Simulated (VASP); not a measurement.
Set up this calculation in VASP 6.6.1, as the native input.

```yaml
Task: single point
Functional: PBE
Potentials_or_basis: VASP PAW PBE potentials, release 64 (Si)
Cutoff: 520 eV
k_mesh: 2 × 2 × 2
Occupations: gaussian, width 0.02 eV
Spin: no spin polarisation
Dipole_correction: no
Further_INCAR_settings: LREAL = Auto; ALGO = Normal; EDIFF = 1e-07; NBANDS = 48
```

The structure of Si (a cell with a defect) lies in POSCAR:

```
Si
1.0
    0.0000000000      5.4300000000      5.4300000000
    5.4300000000      0.0000000000      5.4300000000
    5.4300000000      5.4300000000      0.0000000000
Si
17
Direct
   -0.0041061694      0.0127711786     -0.0039536832
    0.1160852670      0.1238994475      0.1360629834
   -0.0171141805      0.0046460405      0.5077771639
    0.1157259669      0.1506338858      0.6183858195
   -0.0041183241      0.4952369245     -0.0039407919
    0.1436779006      0.6429281768      0.0704138122
    0.0184907919      0.5176834254      0.4460823204
    0.1157000921      0.6152116943      0.6183964088
    0.4896090239     -0.0110709024      0.0324863720
    0.6245862799      0.1238575506      0.1360938306
    0.5053143646      0.0046329650      0.5077865562
    0.6142311234      0.1135631676      0.6586027624
    0.5135124309      0.4951708103     -0.0038929098
    0.6245790055      0.6154187845      0.1361001842
    0.5053112339      0.4822285451      0.5077880295
    0.6514368324      0.6150593002      0.6184294659
    0.2774311234      0.7765167587      0.6694605893
```

These files were run (other wordings do the same):

INCAR

```
SYSTEM = Si
  ALGO = Normal
  EDIFF = 1E-7
  ENCUT = 520
  GGA = PE
  ISIF = 2
  ISMEAR = 0
  LASPH = .TRUE.
  LCHARG = .FALSE.
  LREAL = Auto
  LWAVE = .FALSE.
  NBANDS = 48
  NELM = 80
  PREC = Accurate
  SIGMA = 0.02
```

KPOINTS

```
k-points
0
G
  2 2 2
  0 0 0
```

Potentials or basis: VASP PAW PBE potentials, release 64 (Si).

The run is started by

```sh
$ cat potpaw_PBE.64/Si/POTCAR > POTCAR
$ mpirun -np 1 vasp_std > vasp.out
```

It gave:

```
Pressure               : 4.7 GPa
Largest force          : 0.523 eV/Å
Band gap on the k mesh : zero (bands 34 and 35 overlap by 0.08 eV)
```

Caveat: the k points lie up to 0.50 Å⁻¹ apart.

Wall time 2.2 min on 1 thread of Intel(R) Xeon(R) 6975P-C (Granite Rapids), with other jobs on the host, peak memory 0.46 GiB.
